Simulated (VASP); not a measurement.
# Ti14AlN16 (a cell with a defect) in VASP: single point with PBE

Aim: the single point of Ti14AlN16 (a cell with a defect) with PBE.

Program: VASP 6.6.1. These are calculated values, not measurements. Logs are shortened: lines on timing, memory, paths and dates and some standing lists are left out, and cuts for length are marked.

### 1 The cell of the first run

The cell holds a defect, 31 atoms: a = 7.355 Å, b = 7.355 Å, c = 7.355 Å, α = 109.47°, β = 109.47°, γ = 109.47°.

### 2 Single point, PBE

Contents of INCAR:

```
SYSTEM = Ti14AlN16
  PREC = Accurate
  ENCUT = 520
  EDIFF = 1E-6
  ISMEAR = 1
  SIGMA = 0.1
  LREAL = Auto
  LASPH = .TRUE.
  NELM = 120
  ALGO = Normal
  ISIF = 2
  LWAVE = .FALSE.
  LCHARG = .FALSE.
  GGA = PE
  NBANDS = 146
  GGA_COMPAT = .FALSE.
```

Contents of KPOINTS:

```
regular mesh
0
G
  3 3 3
  0 0 0
```

Contents of POSCAR:

```
Ti14AlN16
1.0
   -4.2465873400      4.2465873400      4.2465873400
    4.2465873400     -4.2465873400      4.2465873400
    4.2465873400      4.2465873400     -4.2465873400
Al Ti N
1 14 16
Direct
    0.2413202456      0.4833594215      0.2422350979
   -0.0051084549      0.2407689795      0.7496518369
   -0.0070271721      0.4904502918      0.4976922246
   -0.0010482535      0.7530409112      0.2439475318
    0.2412125121     -0.0069926738      0.7520031367
    0.2451248300      0.2407756907      0.4922399641
    0.2430343279      0.7530347886     -0.0001131497
    0.5010535118      0.0028328630      0.5019872027
    0.4913139264      0.2407736891      0.2460752403
    0.4967164999      0.4904137919     -0.0061260956
    0.5092921273      0.7530538628      0.7542839093
    0.7510481346     -0.0070106883      0.2421471449
    0.7487399282      0.2407904084     -0.0041480367
    0.7517125504      0.5041415208      0.7526363511
    0.7533450378      0.7530289016      0.5101871989
   -0.0019928944     -0.0032621488      0.4989477033
    0.0028887902      0.2595351071      0.2568443582
    0.0052745883      0.4969026494      0.0062043938
   -0.0016274244      0.7422278756      0.7440434511
    0.2515627054     -0.0038122376      0.2524813254
    0.2559379834      0.2595358135      0.0038078812
    0.2481398393      0.4970060265      0.7490758450
    0.2481503183      0.7400859204      0.4921143339
    0.4979959979     -0.0032610892     -0.0010778066
    0.4971058714      0.2456100432      0.7486990719
    0.4908911163      0.4969127751      0.4918202153
    0.4911827623      0.7400696720      0.2490835382
    0.7438960386     -0.0037886893      0.7448391489
    0.7477512519      0.2456003884      0.4980416816
    0.7481251993      0.4969982555      0.2490452722
    0.7431070522      0.7422024434     -0.0006898481
```

Potentials or basis: VASP PAW PBE potentials, release 64 (Al, Ti_sv, N).

Run with:

```console
> cat potpaw_PBE.64/Al/POTCAR potpaw_PBE.64/Ti_sv/POTCAR potpaw_PBE.64/N/POTCAR > POTCAR
> mpirun -np 1 vasp_std > vasp.out
```

OUTCAR:

```text
SYSTEM = Ti14AlN16
   PREC = Accurate
   ENCUT = 520
   EDIFF = 1E-6
   ISMEAR = 1
   LREAL = Auto
   LASPH = .TRUE.
   NELM = 120
   ISIF = 2
   GGA = PE

 ion  position               nearest neighbor table
   1  0.241  0.483  0.242-  17 2.03  21 2.03  26 2.06  18 2.06  27 2.12  23 2.12   9 2.96  13 2.96
                             2 2.96   6 2.96  10 3.03   3 3.03   7 3.08  15 3.08  11 3.08   4 3.08
   2  0.995  0.241  0.750-  28 2.08  21 2.11  16 2.11  18 2.13  29 2.14  22 2.17   1 2.96
   3  0.993  0.490  0.498-  17 2.05  29 2.08  19 2.09  22 2.12  30 2.12  23 2.17   1 3.03
   4  0.999  0.753  0.244-  20 2.07  31 2.08  16 2.12  18 2.13  23 2.17  30 2.17   1 3.08
   5  0.241  0.993  0.752-  19 2.06  24 2.12  16 2.12  21 2.14  25 2.17  23 2.21
   6  0.245  0.241  0.492-  20 2.08  17 2.11  16 2.11  26 2.13  25 2.14  22 2.17   1 2.96
   7  0.243  0.753  1.000-  20 2.07  19 2.08  24 2.12  18 2.13  27 2.17  22 2.17   1 3.08
   8  0.501  0.003  0.502-  28 2.09  20 2.09  29 2.10  25 2.10  23 2.15  27 2.15   1 3.12
   9  0.491  0.241  0.246-  20 2.08  21 2.11  24 2.11  26 2.13  29 2.14  30 2.17   1 2.96
  10  0.497  0.490  0.994-  21 2.05  25 2.08  31 2.09  22 2.12  30 2.12  27 2.17   1 3.03
  11  0.509  0.753  0.754-  28 2.07  31 2.08  24 2.12  26 2.13  23 2.17  22 2.17   1 3.08
  12  0.751  0.993  0.242-  31 2.06  16 2.12  24 2.12  17 2.14  29 2.17  27 2.21
  13  0.749  0.241  0.996-  28 2.08  17 2.11  24 2.11  18 2.13  25 2.14  30 2.17   1 2.96
  14  0.752  0.504  0.753-  19 2.10  31 2.10  29 2.16  25 2.16  18 2.18  26 2.18
  15  0.753  0.753  0.510-  28 2.07  19 2.08  16 2.12  26 2.13  27 2.17  30 2.17   1 3.08
  16  0.998  0.997  0.499-   2 2.11   6 2.11  15 2.12   4 2.12   5 2.12  12 2.12
  17  0.003  0.260  0.257-   1 2.03   3 2.05   6 2.11  13 2.11  12 2.14
  18  0.005  0.497  0.006-   1 2.06   4 2.13   7 2.13  13 2.13   2 2.13  14 2.18
  19  0.998  0.742  0.744-   5 2.06  15 2.08   7 2.08   3 2.09  14 2.10
  20  0.252  0.996  0.252-   7 2.07   4 2.07   9 2.08   6 2.08   8 2.09
  21  0.256  0.260  0.004-   1 2.03  10 2.05   9 2.11   2 2.11   5 2.14
  22  0.248  0.497  0.749-  10 2.12   3 2.12   6 2.17   2 2.17   7 2.17  11 2.17
  23  0.248  0.740  0.492-   1 2.12   8 2.15   3 2.17   4 2.17  11 2.17   5 2.21
  24  0.498  0.997  0.999-  13 2.11   9 2.11  11 2.12   7 2.12   5 2.12  12 2.12
  25  0.497  0.246  0.749-  10 2.08   8 2.10   6 2.14  13 2.14  14 2.16   5 2.17
  26  0.491  0.497  0.492-   1 2.06  15 2.13  11 2.13   9 2.13   6 2.13  14 2.18
  27  0.491  0.740  0.249-   1 2.12   8 2.15  10 2.17  15 2.17   7 2.17  12 2.21
  28  0.744  0.996  0.745-  11 2.07  15 2.07   2 2.08  13 2.08   8 2.09
  29  0.748  0.246  0.498-   3 2.08   8 2.10   9 2.14   2 2.14  14 2.16  12 2.17
  30  0.748  0.497  0.249-  10 2.12   3 2.12  13 2.17   9 2.17  15 2.17   4 2.17
  31  0.743  0.742  0.999-  12 2.06   4 2.08  11 2.08  10 2.09  14 2.10

  LATTYP: Found a body centered cubic cell.
 ALAT       =     8.4931746800

  Lattice vectors:

 A1 = (  -4.2465873400,   4.2465873400,   4.2465873400)
 A2 = (   4.2465873400,  -4.2465873400,   4.2465873400)
 A3 = (   4.2465873400,   4.2465873400,  -4.2465873400)

Analysis of symmetry for initial positions (statically):
=====================================================================
 Subroutine PRICEL returns:
 Original cell was already a primitive cell.

 Routine SETGRP: Setting up the symmetry group for a
 body centered cubic supercell.

 Subroutine GETGRP returns: Found  1 space group operations
 (whereof  1 operations were pure point group operations)
 out of a pool of 48 trial point group operations.

The static configuration has the point symmetry C_1 .

Analysis of symmetry for dynamics (positions and initial velocities):
=====================================================================
 Subroutine PRICEL returns:
 Original cell was already a primitive cell.

 Routine SETGRP: Setting up the symmetry group for a
 body centered cubic supercell.

 Subroutine GETGRP returns: Found  1 space group operations
 (whereof  1 operations were pure point group operations)
 out of a pool of 48 trial point group operations.

The dynamic configuration has the point symmetry C_1 .

 Subroutine INISYM returns: Found  1 space group operations
 (whereof  1 operations are pure point group operations),
 and found     1 'primitive' translations

----------------------------------------------------------------------------------------

                                     Primitive cell

  volume of cell :     306.3234

  direct lattice vectors                    reciprocal lattice vectors
    -4.246587340  4.246587340  4.246587340     0.000000000  0.117741603  0.117741603
     4.246587340 -4.246587340  4.246587340     0.117741603  0.000000000  0.117741603
     4.246587340  4.246587340 -4.246587340     0.117741603  0.117741603  0.000000000

[... 82 lines left out ...]
     0.039247201  0.000000000  0.039247201     0.000000000  0.333333333  0.000000000
     0.039247201  0.039247201  0.000000000     0.000000000  0.000000000  0.333333333

  Length of vectors
     0.055503924  0.055503924  0.055503924

  Shift w.r.t. Gamma in fractional coordinates (k-lattice)
     0.000000000  0.000000000  0.000000000

 Subroutine IBZKPT returns following result:
 ===========================================

 Found     14 irreducible k-points:

 Following reciprocal coordinates:
            Coordinates               Weight
  0.000000  0.000000  0.000000      1.000000
  0.333333  0.000000  0.000000      2.000000
  0.000000  0.333333  0.000000      2.000000
  0.000000  0.000000  0.333333      2.000000
  0.333333  0.000000 -0.333333      2.000000
  0.333333 -0.333333  0.000000      2.000000
  0.000000  0.333333 -0.333333      2.000000
  0.333333  0.333333  0.000000      2.000000
  0.000000  0.333333  0.333333      2.000000
  0.333333  0.000000  0.333333      2.000000
 -0.333333 -0.333333 -0.333333      2.000000
 -0.333333  0.333333  0.333333      2.000000
  0.333333 -0.333333  0.333333      2.000000
  0.333333  0.333333 -0.333333      2.000000
   k-points           NKPTS =     14   k-points in BZ     NKDIM =     14   number of bands    NBANDS=    146
   number of dos      NEDOS =    301   number of ions     NIONS =     31
   total plane-waves  NPLWV = 175616
   dimension x,y,z NGX =    56 NGY =   56 NGZ =   56
   dimension x,y,z NGXF=   112 NGYF=  112 NGZF=  112
   ions per type =               1  14  16
   NGX,Y,Z   is equivalent  to a cutoff of  12.66, 12.66, 12.66 a.u.
   NGXF,Y,Z  is equivalent  to a cutoff of  25.31, 25.31, 25.31 a.u.
 SYSTEM =  Ti14AlN16
   PREC   = accura    normal or accurate (medium, high low for compatibility)
   ISTART =      0    job   : 0-new  1-cont  2-samecut
   ICHARG =      2    charge: 1-file 2-atom 10-const
   ISPIN  =      1    spin polarized calculation?
   LNONCOLLINEAR =      F non collinear calculations
   LSORBIT =      F    spin-orbit coupling
   LASPH  =      T    aspherical Exc in radial PAW
   ENCUT  =  520.0 eV  38.22 Ry    6.18 a.u.  13.68 13.68 13.68*2*pi/ulx,y,z
   NELM   =    120;   NELMIN=  2; NELMDL= -5     # of ELM steps
   EDIFF  = 0.1E-05   stopping-criterion for ELM
   LREAL  =      T    real-space projection
   EDIFFG = 0.1E-04   stopping-criterion for IOM
   NSW    =      0    number of steps for IOM
[... 5 lines left out ...]
   TEBEG  =    0.0;   TEEND  =   0.0 temperature during run
   PSTRESS=    0.0 pullay stress
   NELECT =     251.0000    total number of electrons
   NUPDOWN=      -1.0000    fix difference up-down
   EMIN   =  10.00;   EMAX   =-10.00  energy-range for DOS
   EFERMI =   0.00;   METHOD = LEGACY
   ISMEAR =     1;   SIGMA  =   0.10  broadening in eV -4-tet -1-fermi 0-gaus
   EFERMI_NEDOS =   21; number of points for ismear=-14 and -15
   IALGO  =     38    algorithm
   IMIX   =      4    mixing-type and parameters
     AMIX     =   0.40;   BMIX     =  1.00
     AMIX_MAG =   1.60;   BMIX_MAG =  1.00
  volume/ion in A,a.u.               =       9.88        66.68
  Fermi-wavevector in a.u.,A,eV,Ry     =   1.531932  2.894931 31.930345  2.346814
  Thomas-Fermi vector in A             =   2.639208
   LORBIT       =      0    0 simple, 1 ext, 2 COOP (PROOUT), +10 PAW based schemes
   GGA     = PE    functional components
   LHFCALC =     F    Hartree Fock is set to
   AEXX    =    0.0000 exact exchange contribution
   IVDW    =     0    specifies the selected vdW correction
   LEPSILON=     F    determine dielectric tensor
   LRPA    =     F    only Hartree local field effects (RPA)
 non-spin polarized calculation
 Methfessel and Paxton  Order N= 1 SIGMA  =   0.10
  energy-cutoff  :      520.00
  volume of cell :      306.32
 maximum number of plane-waves:      8250
   NGX = 27   NGY = 27   NGZ = 27

 number of electron     251.0000014 magnetization

 Free energy of the ion-electron system (eV)
  ---------------------------------------------------
  ext. energy  EPLUGINS =         0.00000000
  ---------------------------------------------------
  free energy    TOTEN  =      -296.99953597 eV

  energy without entropy =     -296.98386101  energy(sigma->0) =     -296.99431098

 E-fermi :  10.3952     XC(G=0): -12.6121

 val. band max:       10.3915305846   @ k =   0.3333   0.3333  -0.3333
 cond. band min:      10.4040938768   @ k =   0.0000   0.3333   0.3333
 fundamental gap:      0.0125632922
 Fermi energy:        10.3951713605

 k-point     1 :       0.0000    0.0000    0.0000
  band No.  band energies     occupation
      1     -47.4892      2.00000
      2     -47.4308      2.00000
      3     -47.4285      2.00000
      4     -47.4249      2.00000
      5     -47.4224      2.00000
      6     -47.4205      2.00000
[... 1949 lines left out ...]
    136      11.6252     -0.00000
    137      11.7316     -0.00000
 [bands above 137 left out]

------------------------ aborting loop because EDIFF is reached ----------------------------------------

  FORCE on cell =-STRESS in cart. coord.  units (eV):
  Direction    XX          YY          ZZ          XY          YZ          ZX
  --------------------------------------------------------------------------------------
  -------------------------------------------------------------------------------------
  Total       -6.8647361     -8.4497726     -6.8792982      0.0031682      0.0074849      0.7359371
  in kB      -35.9049442    -44.1952333    -35.9811089      0.0165710      0.0391488      3.8492055
  external PRESSURE =     -38.6937621 kB  Pullay stress =       0.0000000 kB

 VOLUME and BASIS-vectors are now :
 -----------------------------------------------------------------------------
  energy-cutoff  :      520.00
  volume of cell :      306.32
      direct lattice vectors                 reciprocal lattice vectors
    -4.246587340  4.246587340  4.246587340     0.000000000  0.117741603  0.117741603
     4.246587340 -4.246587340  4.246587340     0.117741603  0.000000000  0.117741603
     4.246587340  4.246587340 -4.246587340     0.117741603  0.117741603  0.000000000

 POSITION                                       TOTAL-FORCE (eV/Angst)
 -----------------------------------------------------------------------------------
      2.05651      0.00083      2.04874         0.020100      0.000016      0.018858
     -0.01899      6.38591      2.06388         0.001534     -0.003335      0.000984
     -0.02051      4.24750      4.18599        -0.006836      0.000456      0.000315
     -0.00834      2.08023      6.40405        -0.000877      0.012620      0.003569
      6.38601      0.00088      2.04778        -0.010891     -0.000391      0.004440
      2.07187      2.10881     -0.02692         0.002044     -0.004765     -0.000594
[... 23 lines left out ...]
     -0.00884      2.12403      4.22993         0.012328      0.001613      0.012515
      4.23982      4.24750      2.06384         0.015692     -0.000846      0.021431
 -----------------------------------------------------------------------------------
    total drift:                                0.004703     -0.006448     -0.048449

  FREE ENERGIE OF THE ION-ELECTRON SYSTEM (eV)
  ---------------------------------------------------
  free  energy   TOTEN  =      -296.9995359671 eV

  energy  without entropy=     -296.9838610144  energy(sigma->0) =     -296.99431098
```

Run time: 77 min. Hardware: 1 thread of Intel Xeon 8259CL, shared host; peak memory 0.68 GiB.

What came out:

```yaml
Free_energy: -296.9995 eV
Pressure: -3.9 GPa
Largest_force: 0.029 eV/Å
Band_gap_on_the_k_mesh: zero (an odd number of electrons rules out a gap without spin polarisation)
```

Forces in eV/Å, atoms in the order of the input:
```
Al   0.020  0.000  0.019
Ti   0.002 -0.003  0.001
Ti  -0.007  0.000  0.000
Ti  -0.001  0.013  0.004
Ti  -0.011  0.000  0.004
Ti   0.002 -0.005 -0.001
Ti   0.000  0.006 -0.003
Ti  -0.008 -0.002 -0.014
Ti   0.005  0.003 -0.001
Ti   0.012  0.000 -0.007
Ti  -0.001 -0.011  0.002
Ti   0.003  0.001  0.003
Ti   0.002  0.000 -0.002
Ti  -0.010  0.001 -0.018
Ti   0.001 -0.006 -0.003
N   -0.006 -0.001 -0.003
N   -0.025  0.000  0.013
N    0.002  0.014  0.003
N    0.019  0.001  0.017
N   -0.009 -0.018 -0.009
N    0.013  0.000 -0.026
N    0.011 -0.001  0.013
N   -0.016  0.001 -0.003
N   -0.005  0.001 -0.004
N   -0.002  0.000 -0.002
N    0.001 -0.013  0.002
N   -0.004  0.000 -0.013
N   -0.012  0.019 -0.009
N   -0.005  0.000  0.002
N    0.012  0.002  0.013
N    0.016 -0.001  0.021
```

Caveat: an odd number of electrons without spin polarisation forces a metal; a magnetic or distorted state may lie lower.
